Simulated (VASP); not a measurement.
# ZrO2 (P1) in VASP: further runs, part 2 of 2

VASP 6.6.1. Earlier steps stand in the parts before.

### Step 3. Single point, PBEsol (atoms moved at random)

INCAR

```
SYSTEM = ZrO2
ALGO = Normal
EDIFF = 1E-6
EFERMI = MIDGAP
ENCUT = 640
GGA = PS
GGA_COMPAT = .False.
ISIF = 2
ISMEAR = 0
ISYM = 0
LASPH = .True.
LCHARG = .False.
LREAL = .False.
LWAVE = .False.
NELM = 120
PREC = Accurate
SIGMA = 0.03
```

KPOINTS

```
k-points
0
Gamma
  1 1 1
```

POSCAR

```
ZrO2
1.0
   10.2974000000      0.0000000000      0.0000000000
    0.0000000000     10.4046000000      0.0000000000
   -0.8477618041      0.0000000000      5.2551587544
Zr O
16 32
Direct
    0.1416860000      0.2296010000      0.7178110000
    0.1403120000      0.7363990000      0.7047750000
    0.6334900000      0.2302330000      0.7025460000
    0.6346050000      0.7286150000      0.7031610000
    0.3604420000      0.4806890000      0.7797640000
    0.3630190000      0.9816700000      0.7853910000
    0.8626170000      0.4811870000      0.7878340000
    0.8644270000      0.9786050000      0.7969510000
    0.3618390000      0.2660260000      0.2932880000
    0.3660590000      0.7693130000      0.2912370000
    0.8625590000      0.2695500000      0.2863420000
    0.8650980000      0.7674200000      0.2829120000
    0.1387660000      0.0184100000      0.2108970000
    0.1411730000      0.5191020000      0.2169190000
    0.6387260000      0.0130620000      0.1996090000
    0.6389360000      0.5187100000      0.2144840000
    0.0353940000      0.0780940000      0.8410220000
    0.0303650000      0.5851050000      0.8486310000
    0.5351450000      0.0837400000      0.8498410000
    0.5371470000      0.5833630000      0.8445950000
    0.4712330000      0.3320590000      0.6531290000
    0.4690720000      0.8343940000      0.6538880000
    0.9682370000      0.3345350000      0.6621980000
    0.9642010000      0.8339070000      0.6465330000
    0.4665040000      0.4148980000      0.1546370000
    0.4628600000      0.9173900000      0.1473740000
    0.9645930000      0.4154820000      0.1641350000
    0.9696540000      0.9177700000      0.1466810000
    0.0346980000      0.1611430000      0.3405090000
    0.0388390000      0.6601510000      0.3423380000
    0.5369240000      0.1634700000      0.3462610000
    0.5367890000      0.6610550000      0.3409090000
    0.2279700000      0.3701730000      0.9772450000
    0.2243640000      0.8695290000      0.9760460000
    0.7256770000      0.3719570000      0.9789080000
    0.7219880000      0.8768960000      0.9752320000
    0.2762580000      0.1213050000      0.5242890000
    0.2787250000      0.6175610000      0.5215360000
    0.7731470000      0.1251800000      0.5199300000
    0.7714510000      0.6186590000      0.5116600000
    0.2783980000      0.1303090000      0.0201750000
    0.2754280000      0.6283320000      0.0271110000
    0.7744090000      0.1332940000      0.0277060000
    0.7749440000      0.6264320000      0.0241900000
    0.2267980000      0.3741390000      0.4786600000
    0.2257720000      0.8747670000      0.4790780000
    0.7227140000      0.3815830000      0.4819190000
    0.7237970000      0.8777380000      0.4767040000
```

Potentials or basis: VASP PAW PBE potentials, release 64 (Zr_sv, O).

Run with:

```console
$ cat potpaw_PBE.64/Zr_sv/POTCAR potpaw_PBE.64/O/POTCAR > POTCAR
$ mpirun -np 8 vasp_std > vasp.out
```

OUTCAR:

```text
SYSTEM = ZrO2
   EDIFF = 1E-6
   EFERMI = MIDGAP
   ENCUT = 640
   GGA = PS
   ISIF = 2
   ISMEAR = 0
   ISYM = 0
   LASPH = .True.
   LREAL = .False.
   NELM = 120
   PREC = Accurate

 ion  position               nearest neighbor table
   1  0.142  0.230  0.718-  23 2.07  17 2.08  33 2.11  37 2.17  41 2.22  45 2.24  29 2.25  11 3.41
                             6 3.42  13 3.43   5 3.43   9 3.47  13 3.48   9 3.53
   2  0.140  0.736  0.705-  24 2.06  34 2.09  18 2.15  46 2.15  30 2.19  38 2.23  42 2.32  12 3.34
                             6 3.41  14 3.44  10 3.46   5 3.48  14 3.54  10 3.60   8 3.89
   3  0.633  0.230  0.703-  21 1.96  19 2.05  31 2.11  39 2.16  35 2.19  47 2.25  43 2.31   9 3.28
                            15 3.47   7 3.50  11 3.51  15 3.51   8 3.52  11 3.61   6 3.88
   4  0.635  0.729  0.703-  22 2.01  20 2.02  32 2.15  40 2.19  36 2.21  48 2.25  44 2.31  10 3.27
                            16 3.40   7 3.47  16 3.48   8 3.50  12 3.53  12 3.60   5 3.89
   5  0.360  0.481  0.780-  38 2.06  20 2.09  21 2.10  33 2.18  25 2.22  45 2.23  42 2.29  16 3.41
                             9 3.42   1 3.43  14 3.48   2 3.48  14 3.51   9 3.53   4 3.89
   6  0.363  0.982  0.785-  19 2.05  22 2.07  37 2.11  26 2.14  34 2.21  41 2.25  46 2.27  15 3.32
                             2 3.41   1 3.42  10 3.44  10 3.48  13 3.50  13 3.55   3 3.88
   7  0.863  0.481  0.788-  18 2.02  23 2.05  40 2.16  35 2.18  27 2.22  44 2.25  47 2.25  14 3.39
                            11 3.45  11 3.46   4 3.47   3 3.50  16 3.50  16 3.54
   8  0.864  0.979  0.797-  17 2.02  24 2.06  28 2.10  36 2.15  39 2.22  48 2.31  43 2.31  13 3.32
                            12 3.39  15 3.42   4 3.50  12 3.51   3 3.52  15 3.65   2 3.89
   9  0.362  0.266  0.293-  31 2.08  25 2.09  41 2.11  45 2.15  21 2.17  37 2.21  33 2.27   3 3.28
[... 33 lines left out ...]
  35  0.726  0.372  0.979-   7 2.18   3 2.19  16 2.25  11 2.25
  36  0.722  0.877  0.975-  15 2.12   8 2.15   4 2.21  12 2.32
  37  0.276  0.121  0.524-   6 2.11   1 2.17   9 2.21  13 2.28
  38  0.279  0.618  0.522-   5 2.06  14 2.23   2 2.23  10 2.27
[... 8 lines left out ...]
  47  0.723  0.382  0.482-  16 2.10  11 2.23   3 2.25   7 2.25
  48  0.724  0.878  0.477-  15 2.12  12 2.23   4 2.25   8 2.31

IMPORTANT INFORMATION: All symmetrisations will be switched off!
NOSYMM: (Re-)initialisation of all symmetry stuff for point group C_1.

----------------------------------------------------------------------------------------

                                     Primitive cell

  volume of cell :     563.0394

  direct lattice vectors                    reciprocal lattice vectors
    10.297400000  0.000000000  0.000000000     0.097111892  0.000000000  0.015666083
     0.000000000 10.404600000  0.000000000     0.000000000  0.096111335  0.000000000
    -0.847761804  0.000000000  5.255158754     0.000000000  0.000000000  0.190289209

  length of vectors
    10.297400000 10.404600000  5.323100000     0.098367402  0.096111335  0.190289209

  position of ions in fractional coordinates (direct lattice)
     0.141686000  0.229601000  0.717811000
     0.140312000  0.736399000  0.704775000
     0.633490000  0.230233000  0.702546000
     0.634605000  0.728615000  0.703161000
     0.360442000  0.480689000  0.779764000
     0.363019000  0.981670000  0.785391000
[... 40 lines left out ...]
     0.722714000  0.381583000  0.481919000
     0.723797000  0.877738000  0.476704000

  ion indices of the primitive-cell ions
   primitive index   ion index
                 1           1
                 2           2
                 3           3
                 4           4
                 5           5
                 6           6
[... 40 lines left out ...]
                47          47
                48          48

----------------------------------------------------------------------------------------

 KPOINTS: k-points

Automatic generation of k-mesh.
[... 32 lines left out ...]
 SYSTEM =  ZrO2
   PREC   = accura    normal or accurate (medium, high low for compatibility)
   ISTART =      0    job   : 0-new  1-cont  2-samecut
   ICHARG =      2    charge: 1-file 2-atom 10-const
   ISPIN  =      1    spin polarized calculation?
   LNONCOLLINEAR =      F non collinear calculations
   LSORBIT =      F    spin-orbit coupling
   LASPH  =      T    aspherical Exc in radial PAW
   ENCUT  =  640.0 eV  47.04 Ry    6.86 a.u.  21.24 21.46 10.98*2*pi/ulx,y,z
   NELM   =    120;   NELMIN=  2; NELMDL= -5     # of ELM steps
   EDIFF  = 0.1E-05   stopping-criterion for ELM
   LREAL  =      F    real-space projection
   EDIFFG = 0.1E-04   stopping-criterion for IOM
   NSW    =      0    number of steps for IOM
   IBRION =     -1    ionic relax: 0-MD 1-quasi-New 2-CG
   NFREE  =      0    steps in history (QN), initial steepest desc. (CG)
   ISIF   =      2    stress and relaxation
   ISYM   =      0    0-nonsym 1-usesym 2-fastsym
   POTIM  = 0.5000    time-step for ionic-motion
   TEBEG  =    0.0;   TEEND  =   0.0 temperature during run

   SCALEE = 1.0000    scale energy and forces
   PSTRESS=    0.0 pullay stress
   NELECT =     384.0000    total number of electrons
   NUPDOWN=      -1.0000    fix difference up-down
   EMIN   =  10.00;   EMAX   =-10.00  energy-range for DOS
   EFERMI =   0.00;   METHOD = MIDGAP
   ISMEAR =     0;   SIGMA  =   0.03  broadening in eV -4-tet -1-fermi 0-gaus
   EFERMI_NEDOS =   21; number of points for ismear=-14 and -15
   IALGO  =     38    algorithm
   IMIX   =      4    mixing-type and parameters
     AMIX     =   0.40;   BMIX     =  1.00
     AMIX_MAG =   1.60;   BMIX_MAG =  1.00
  volume/ion in A,a.u.               =      11.73        79.16
  Fermi-wavevector in a.u.,A,eV,Ry     =   1.441028  2.723147 28.253322  2.076561
  Thomas-Fermi vector in A             =   2.559706
   LORBIT       =      0    0 simple, 1 ext, 2 COOP (PROOUT), +10 PAW based schemes
   GGA     = PS    functional components
   LHFCALC =     F    Hartree Fock is set to
   AEXX    =    0.0000 exact exchange contribution
   IVDW    =     0    specifies the selected vdW correction
   LEPSILON=     F    determine dielectric tensor
   LRPA    =     F    only Hartree local field effects (RPA)

   CSHIFT  =0.1000    complex shift for real part using Kramers Kronig

   OMEGAMAX=  -1.0    maximum frequency
 non-spin polarized calculation
 Gauss-broadening in eV      SIGMA  =   0.03
  energy-cutoff  :      640.00
  volume of cell :      563.04
 maximum number of plane-waves:     20639
 NGX is ok and might be reduce to    90
   NGX = 43   NGY = 43   NGZ = 21

 number of electron     384.0000015 magnetization

 Free energy of the ion-electron system (eV)
  ---------------------------------------------------
  ext. energy  EPLUGINS =         0.00000000
  ---------------------------------------------------
  free energy    TOTEN  =      -476.87537580 eV

  energy without entropy =     -476.87537580  energy(sigma->0) =     -476.87537580

 E-fermi :   7.6114     XC(G=0): -11.5994

 val. band max:        5.8934442613   @ k =   0.0000   0.0000   0.0000
 cond. band min:       9.3292707395   @ k =   0.0000   0.0000   0.0000
 fundamental gap:      3.4358264782
 Fermi energy:         7.6113575004

 k-point     1 :       0.0000    0.0000    0.0000
  band No.  band energies     occupation
      1     -41.8879      2.00000
      2     -41.8448      2.00000
      3     -41.8157      2.00000
      4     -41.7657      2.00000
      5     -41.6869      2.00000
      6     -41.6543      2.00000
[... 196 lines left out ...]
    203      10.4432      0.00000
    204      10.4664      0.00000
 [bands above 204 left out]

------------------------ aborting loop because EDIFF is reached ----------------------------------------

  FORCE on cell =-STRESS in cart. coord.  units (eV):
  Direction    XX          YY          ZZ          XY          YZ          ZX
  --------------------------------------------------------------------------------------
  -------------------------------------------------------------------------------------
  Total       -5.0078932     -1.6552060      6.9575903     -1.5793734      0.4832693     -7.5054321
  in kB      -14.2503927     -4.7100315     19.7984240     -4.4942435      1.3751845    -21.3573552
  external PRESSURE =       0.2793333 kB  Pullay stress =       0.0000000 kB

 VOLUME and BASIS-vectors are now :
 -----------------------------------------------------------------------------
  energy-cutoff  :      640.00
  volume of cell :      563.04
      direct lattice vectors                 reciprocal lattice vectors
    10.297400000  0.000000000  0.000000000     0.097111892  0.000000000  0.015666083
     0.000000000 10.404600000  0.000000000     0.000000000  0.096111335  0.000000000
    -0.847761804  0.000000000  5.255158754     0.000000000  0.000000000  0.190289209

 POSITION                                       TOTAL-FORCE (eV/Angst)
 -----------------------------------------------------------------------------------
      0.85046      2.38891      3.77221        -0.965780      0.049829     -0.522746
      0.84737      7.66194      3.70370        -0.728865     -1.672907      0.794959
      5.92771      2.39548      3.69199         1.880708     -0.325535      0.710172
      5.93867      7.58095      3.69522         1.100787     -0.491902      0.433768
      3.05056      5.00138      4.09778         0.804072     -0.753003      1.435906
      3.07233     10.21388      4.12735         0.102423     -0.114279      0.479663
[... 40 lines left out ...]
      7.03352      3.97022      2.53256         0.531395     -0.328288     -0.054748
      7.04910      9.13251      2.50516         0.560467     -0.400092     -0.055511
 -----------------------------------------------------------------------------------
    total drift:                                0.000094     -0.000754      0.001104

  FREE ENERGIE OF THE ION-ELECTRON SYSTEM (eV)
  ---------------------------------------------------
  free  energy   TOTEN  =      -476.8753758012 eV

  energy  without entropy=     -476.8753758012  energy(sigma->0) =     -476.87537580
```

Wall time 1.9 min (8 MPI ranks of Intel Xeon Platinum 8488C (Sapphire Rapids), shared host); peak memory 0.28 GiB.

Results:

- Free energy: -476.8754 eV
- Pressure: 0.0 GPa
- Largest force: 2.219 eV/Å
- Band gap on the k mesh: 3.44 eV

Forces on the atoms (eV/Å):
```
Zr  -0.966  0.050 -0.523
Zr  -0.729 -1.673  0.795
Zr   1.881 -0.326  0.710
Zr   1.101 -0.492  0.434
Zr   0.804 -0.753  1.436
Zr   0.102 -0.114  0.480
Zr  -0.421 -0.685  0.297
Zr  -0.788  1.008 -1.453
Zr   1.186  0.786 -0.629
Zr  -0.152 -0.176 -0.701
Zr  -0.717  0.189  0.525
Zr  -0.617 -0.046  0.363
Zr   0.214  0.686 -0.278
Zr  -0.322 -0.547 -1.128
Zr   0.334  1.758  1.312
Zr   0.563 -1.055 -0.732
O    0.613  0.241  0.182
O    0.893  0.318 -0.034
O   -0.586 -0.611 -0.354
O   -0.647 -0.366 -0.265
O   -1.495  0.626 -0.192
O   -0.443 -0.133 -0.403
O    0.398 -0.737 -0.239
O    0.436 -0.575 -0.158
O   -0.436  0.116 -0.146
O   -0.190 -0.247  0.229
O    0.721  0.721 -0.333
O   -0.644 -0.826  0.430
O    0.148  0.557  0.410
O   -0.784  1.554  0.524
O   -0.773  0.250 -0.266
O   -1.265  1.608  0.471
O   -0.007  0.136  0.065
O    0.385  0.372  0.161
O    0.239  0.009  0.039
O    0.654 -0.903  0.065
O   -0.155 -0.303 -0.202
O   -0.302  0.536 -0.039
O    0.256 -0.854  0.302
O    0.331  0.589  0.444
O   -0.536 -0.534 -0.066
O   -0.047  0.132 -0.541
O    0.028 -0.862 -0.695
O    0.193  0.837 -0.344
O    0.083  0.208  0.244
O    0.366  0.261 -0.086
O    0.531 -0.328 -0.055
O    0.560 -0.400 -0.056
```

Caveat: the k points lie up to 1.20 Å⁻¹ apart; the cell differs from its parent crystal (atoms moved at random); the PAW data sets were made with another functional, which shifts forces and pressure a little; an odd mesh through Γ misses points on the zone boundary, where band edges can lie.
